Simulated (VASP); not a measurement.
Runs of VASP 6.6.1 on Mo. The structure is that of space group C2/m (No. 12), or close to it. The cells are those of the table. 

```csv
cell,further INCAR settings,gap on the mesh (eV),pressure (GPa),largest force (eV/Å)
"a = 2.737, b = 2.737, c = 10.050 Å, angles 97.0, 83.0, 109.5°, 4 atoms",ALGO = Fast; EDIFF = 1e-07; NBANDS = 36,none,-9.2,0.77
"a = 2.737, b = 2.737, c = 11.238 Å, angles 96.2, 83.8, 109.5°, 4 atoms",ALGO = Fast; EDIFF = 1e-06; NBANDS = 36,none,(b),0.54
"a = 2.737, b = 2.737, c = 9.062 Å, angles 97.7, 82.3, 109.5°, 4 atoms",ALGO = Fast; EDIFF = 1e-07; NBANDS = 36,none,6.0,1.80
"a = 2.737, b = 2.737, c = 8.816 Å, angles 97.9, 82.1, 109.5°, 4 atoms",ALGO = Fast; EDIFF = 1e-06; NBANDS = 36,none,(a),6.14
"a = 2.737, b = 2.737, c = 9.967 Å, angles 93.5, 86.5, 109.5°, 4 atoms",ALGO = Fast; EDIFF = 1e-07; NBANDS = 36,none,-9.5,0.94
"a = 2.737, b = 2.737, c = 8.721 Å, angles 94.0, 86.0, 109.5°, 4 atoms",ALGO = Fast; EDIFF = 1e-06; NBANDS = 36,none,12.7,3.38
```

Alike in all rows: task single point; level PBE; potentials or basis VASP PAW PBE potentials, release 64 (Mo_sv); no spin polarisation; k mesh 17 × 17 × 5; cutoff (eV) 520; smearing gaussian 0.15 eV.

Q: Fill in the values left out.

A: (a) 20.2; (b) -8.2.

Caveats: the cell stands under tension (at least some runs); forces of over 1 eV/Å act on the atoms, so gaps and moduli don't describe the material at rest (at least some runs); the stress differs along the axes, from 1 to 16 GPa (at least some runs); the stress differs along the axes, from 7 to 38 GPa (at least some runs); the stress differs along the axes, from 8 to 19 GPa (at least some runs).

A k mesh can miss the band edges, and the runs leave out spin-orbit coupling on Mo.

A gap of «none» marks levels without a gap at the run's occupations.

Time and hardware: 6 timed runs behind this (PBE single point; inputs of 4 atoms) took 6.2 to 21 min of wall time each (median 11 min), on one MPI rank of Intel Xeon 6975P-C (Granite Rapids) or Intel Xeon Platinum 8488C (Sapphire Rapids). Launch command: `mpirun -np 1 vasp_std > vasp.out`. The hosts were shared with other jobs, which can slow a run.
